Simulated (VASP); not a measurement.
# BAs (R3m) in VASP: notebook, part 3 of 3

VASP 6.6.1. Earlier steps stand in the parts before.

**5. Electric field gradients, LDA (equal xy, yz and zx shear strains of +3 %)**

Contents of INCAR:

```
ALGO = Normal ; EDIFF = 1E-8
ENCUT = 420 ; GGA = CA
GGA_COMPAT = False ; ISIF = 2
ISMEAR = -1 ; LASPH = True
LCHARG = False ; LEFG = True
LREAL = False ; LWAVE = False
NBANDS = 11 ; NELM = 120
PREC = Accurate ; SIGMA = 0.03
```

Contents of KPOINTS:

```
k-points
0
Gamma
  15 15 15
```

Contents of POSCAR:

```
BAs
1.0
    0.0716550000      2.4243275000      2.4243275000
    2.4243275000      0.0716550000      2.4243275000
    2.4243275000      2.4243275000      0.0716550000
B As
1 1
Direct
    0.0000000000      0.0000000000      0.0000000000
    0.7500000000      0.7500000000      0.7500000000
```

Potentials or basis: VASP PAW LDA potentials, release 64 (B, As).

The run is started by

```
$ cat potpaw_LDA.64/B/POTCAR potpaw_LDA.64/As/POTCAR > POTCAR
$ mpirun -np 1 vasp_std > vasp.out
```

OUTCAR:

```text
EDIFF = 1E-8
   ENCUT = 420
   GGA = CA
   ISIF = 2
   ISMEAR = -1
   LASPH = True
   LREAL = False
   NELM = 120
   PREC = Accurate

 ion  position               nearest neighbor table
   1  0.000  0.000  0.000-   2 2.05   2 2.05   2 2.05   2 2.13
   2  0.750  0.750  0.750-   1 2.05   1 2.05   1 2.05   1 2.13

  LATTYP: Found a trigonal (rhomboedric) cell.
 ALAT       =     3.4292655327
 COS(alpha) =     0.5293254421

  Lattice vectors:

 A1 = (   0.0716550000,   2.4243275000,   2.4243275000)
 A2 = (   2.4243275000,   0.0716550000,   2.4243275000)
 A3 = (   2.4243275000,   2.4243275000,   0.0716550000)

Analysis of symmetry for initial positions (statically):
=====================================================================
 Subroutine PRICEL returns:
 Original cell was already a primitive cell.

 Routine SETGRP: Setting up the symmetry group for a
 trigonal (rhombohedral) supercell.

 Subroutine GETGRP returns: Found  6 space group operations
[... 524 lines left out ...]
     0.071655000  2.424327500  2.424327500    -0.215619281  0.209429254  0.209429254
     2.424327500  0.071655000  2.424327500     0.209429254 -0.215619281  0.209429254
     2.424327500  2.424327500  0.071655000     0.209429254  0.209429254 -0.215619281

 POSITION                                       TOTAL-FORCE (eV/Angst)
 -----------------------------------------------------------------------------------
      0.00000      0.00000      0.00000        -0.159653     -0.159653     -0.159653
      3.69023      3.69023      3.69023         0.159653      0.159653      0.159653
 -----------------------------------------------------------------------------------
    total drift:                               -0.000032     -0.000032     -0.000032

  FREE ENERGIE OF THE ION-ELECTRON SYSTEM (eV)
  ---------------------------------------------------
  free  energy   TOTEN  =       -12.8846822222 eV

  energy  without entropy=      -12.8846822221  energy(sigma->0) =      -12.88468222

 Electric field gradients (V/A^2)
---------------------------------------------------------------------
 ion       V_xx      V_yy      V_zz      V_xy      V_xz      V_yz
---------------------------------------------------------------------
   1       0.000    -0.000    -0.000     1.747     1.747     1.747
   2       0.000     0.000     0.000    18.023    18.023    18.023
---------------------------------------------------------------------

 Electric field gradients after diagonalization (V/A^2)
 (convention: |V_zz| > |V_xx| > |V_yy|)
----------------------------------------------------------------------
 ion       V_xx      V_yy      V_zz     asymmetry (V_yy - V_xx)/ V_zz
----------------------------------------------------------------------
   1      -1.747    -1.747     3.493       0.000
   2     -18.023   -18.023    36.046       0.000
----------------------------------------------------------------------

           NMR quadrupolar parameters

 Cq : quadrupolar parameter    Cq=e*Q*V_zz/h
 eta: asymmetry parameters     (V_yy - V_xx)/ V_zz
 Q  : nuclear electric quadrupole moment in mb (millibarn)
----------------------------------------------------------------------
 ion       Cq(MHz)       eta       Q (mb)
----------------------------------------------------------------------
   1       0.008       0.000       1.000
   2       0.087       0.000       1.000
----------------------------------------------------------------------
```

stdout:

```text
POSCAR found type information on POSCAR B As
 POSCAR found :  2 types and       2 ions
 scaLAPACK will be used
 LDA part: xc-table for (Slater(with rela. corr.)+CA(PZ))
 , standard interpolation
 POSCAR, INCAR and KPOINTS ok, starting setup
 FFT: planning ... GRIDC
 FFT: planning ... GRID_SOFT
 FFT: planning ... GRID
 WAVECAR not read
 entering main loop
ion   1

ion   2
```

Wall time 43 s (1 thread of Intel Xeon Platinum 8375C at 2.90GHz (Ice Lake), shared host); peak memory 0.19 GiB.

Results:

```yaml
Free_energy: -12.8847 eV
Pressure: -2.6 GPa
Largest_force: 0.277 eV/Å
Band_gap_on_the_k_mesh: 1.03 eV, indirect (least direct gap 2.44 eV)
```

Forces in eV/Å, atoms in the order of the input:
```
B   -0.160 -0.160 -0.160
As   0.160  0.160  0.160
```

Electric field gradients, principal values (V/Å²):
| atom | least | middle | greatest (by size) |
| --- | --- | --- | --- |
| 1 B | -1.747 | -1.747 | 3.493 |
| 2 As | -18.023 | -18.023 | 36.046 |

Caveat: the cell differs from its parent crystal (equal xy, yz and zx shear strains of +3 %); without QUAD_EFG the Cq values of the log hold for a quadrupole moment of 1 mb, not for the nuclei. A k mesh can miss the band edges.

**6. Electric field gradients, LDA (equal xy, yz and zx shear strains of +3 %)**

Contents of INCAR:

```
SYSTEM = BAs
  PREC = Accurate
  ENCUT = 420
  EDIFF = 1E-8
  ISMEAR = -1
  SIGMA = 0.03
  LREAL = .FALSE.
  LASPH = .TRUE.
  NELM = 120
  ALGO = Normal
  ISIF = 2
  LWAVE = .FALSE.
  LCHARG = .FALSE.
  GGA = CA
  LEFG = .TRUE.
  NBANDS = 11
  GGA_COMPAT = .FALSE.
```

Contents of KPOINTS:

```
Automatic mesh
0
G
  15 15 15
  0 0 0
```

POSCAR is that of step 5.

Potentials or basis: VASP PAW LDA potentials, release 64 (B, As).

The run is started by

```
$ cat potpaw_LDA.64/B/POTCAR potpaw_LDA.64/As/POTCAR > POTCAR
$ mpirun -np 1 vasp_std > vasp.out
```

OUTCAR:

```text
SYSTEM = BAs
   PREC = Accurate
   ENCUT = 420
   EDIFF = 1E-8
   ISMEAR = -1
   LREAL = .FALSE.
   LASPH = .TRUE.
   NELM = 120
   ISIF = 2
   GGA = CA

 ion  position               nearest neighbor table
   1  0.000  0.000  0.000-   2 2.05   2 2.05   2 2.05   2 2.13
   2  0.750  0.750  0.750-   1 2.05   1 2.05   1 2.05   1 2.13

  LATTYP: Found a trigonal (rhomboedric) cell.
 ALAT       =     3.4292655327
 COS(alpha) =     0.5293254421

  Lattice vectors:

 A1 = (   0.0716550000,   2.4243275000,   2.4243275000)
 A2 = (   2.4243275000,   0.0716550000,   2.4243275000)
 A3 = (   2.4243275000,   2.4243275000,   0.0716550000)

Analysis of symmetry for initial positions (statically):
=====================================================================
 Subroutine PRICEL returns:
 Original cell was already a primitive cell.

 Routine SETGRP: Setting up the symmetry group for a
 trigonal (rhombohedral) supercell.
[... 523 lines left out ...]
  energy-cutoff  :      420.00
  volume of cell :       27.23
      direct lattice vectors                 reciprocal lattice vectors
     0.071655000  2.424327500  2.424327500    -0.215619281  0.209429254  0.209429254
     2.424327500  0.071655000  2.424327500     0.209429254 -0.215619281  0.209429254
     2.424327500  2.424327500  0.071655000     0.209429254  0.209429254 -0.215619281

 POSITION                                       TOTAL-FORCE (eV/Angst)
 -----------------------------------------------------------------------------------
      0.00000      0.00000      0.00000        -0.159653     -0.159653     -0.159653
      3.69023      3.69023      3.69023         0.159653      0.159653      0.159653
 -----------------------------------------------------------------------------------
    total drift:                               -0.000032     -0.000032     -0.000032

  FREE ENERGIE OF THE ION-ELECTRON SYSTEM (eV)
  ---------------------------------------------------
  free  energy   TOTEN  =       -12.8846822222 eV

  energy  without entropy=      -12.8846822221  energy(sigma->0) =      -12.88468222

 Electric field gradients (V/A^2)
---------------------------------------------------------------------
 ion       V_xx      V_yy      V_zz      V_xy      V_xz      V_yz
---------------------------------------------------------------------
   1       0.000    -0.000    -0.000     1.747     1.747     1.747
   2       0.000     0.000     0.000    18.023    18.023    18.023
---------------------------------------------------------------------

 Electric field gradients after diagonalization (V/A^2)
 (convention: |V_zz| > |V_xx| > |V_yy|)
----------------------------------------------------------------------
 ion       V_xx      V_yy      V_zz     asymmetry (V_yy - V_xx)/ V_zz
----------------------------------------------------------------------
   1      -1.747    -1.747     3.493       0.000
   2     -18.023   -18.023    36.046       0.000
----------------------------------------------------------------------

           NMR quadrupolar parameters

 Cq : quadrupolar parameter    Cq=e*Q*V_zz/h
 eta: asymmetry parameters     (V_yy - V_xx)/ V_zz
 Q  : nuclear electric quadrupole moment in mb (millibarn)
----------------------------------------------------------------------
 ion       Cq(MHz)       eta       Q (mb)
----------------------------------------------------------------------
   1       0.008       0.000       1.000
   2       0.087       0.000       1.000
----------------------------------------------------------------------
```

stdout:

```text
POSCAR found type information on POSCAR B As
 POSCAR found :  2 types and       2 ions
 scaLAPACK will be used
 LDA part: xc-table for (Slater(with rela. corr.)+CA(PZ))
 , standard interpolation
 POSCAR, INCAR and KPOINTS ok, starting setup
 FFT: planning ... GRIDC
 FFT: planning ... GRID_SOFT
 FFT: planning ... GRID
 WAVECAR not read
 entering main loop
ion   1

ion   2
```

It took 43 s on 1 thread of Intel Xeon Platinum 8375C at 2.90GHz (Ice Lake), shared host; peak memory 0.19 GiB.

What came out:

| Quantity | Value |
| --- | --- |
| Free energy | -12.8847 eV |
| Pressure | -2.6 GPa |
| Largest force | 0.277 eV/Å |
| Band gap on the k mesh | 1.03 eV, indirect (least direct gap 2.44 eV) |

Forces in eV/Å, atoms in the order of the input:
```
B   -0.160 -0.160 -0.160
As   0.160  0.160  0.160
```

Levels at points of the mesh, in eV from the valence-band top:
| k point | band 1 | band 2 | band 3 | band 4 | band 5 | band 6 | band 7 | band 8 |
| --- | --- | --- | --- | --- | --- | --- | --- | --- |
| (0.00, 0.00, 0.00) | -15.43 | -0.13 | 0.00 | 0.00 | 2.44 | 3.51 | 3.51 | 4.88 |

Electric field gradients, principal values (V/Å²):
| atom | least | middle | greatest (by size) |
| --- | --- | --- | --- |
| 1 B | -1.747 | -1.747 | 3.493 |
| 2 As | -18.023 | -18.023 | 36.046 |

Caveat: the cell differs from its parent crystal (equal xy, yz and zx shear strains of +3 %); without QUAD_EFG the Cq values of the log hold for a quadrupole moment of 1 mb, not for the nuclei. A k mesh can miss the band edges.

**7. The runs side by side**

| cell | gap on the mesh (eV) | pressure (GPa) | largest force (eV/Å) |
| --- | --- | --- | --- |
| a = 3.344 Å, angles 61.3°, 2 atoms | 1.08 | -2.8 | 0.28 |
| a = 3.395 Å, angles 59.3°, 2 atoms | 1.11 | -3.0 | 0.11 |
| a = 3.429 Å, angles 58.0°, 2 atoms | 1.03 | -2.6 | 0.28 |

Alike in all rows: task electric field gradients; level LDA; potentials or basis VASP PAW LDA potentials, release 64 (B, As); no spin polarisation; k mesh 15 × 15 × 15; cutoff (eV) 420; smearing fermi-dirac 0.03 eV.

Total energies depend on the potentials used, so only differences within one code and one set of settings carry meaning.
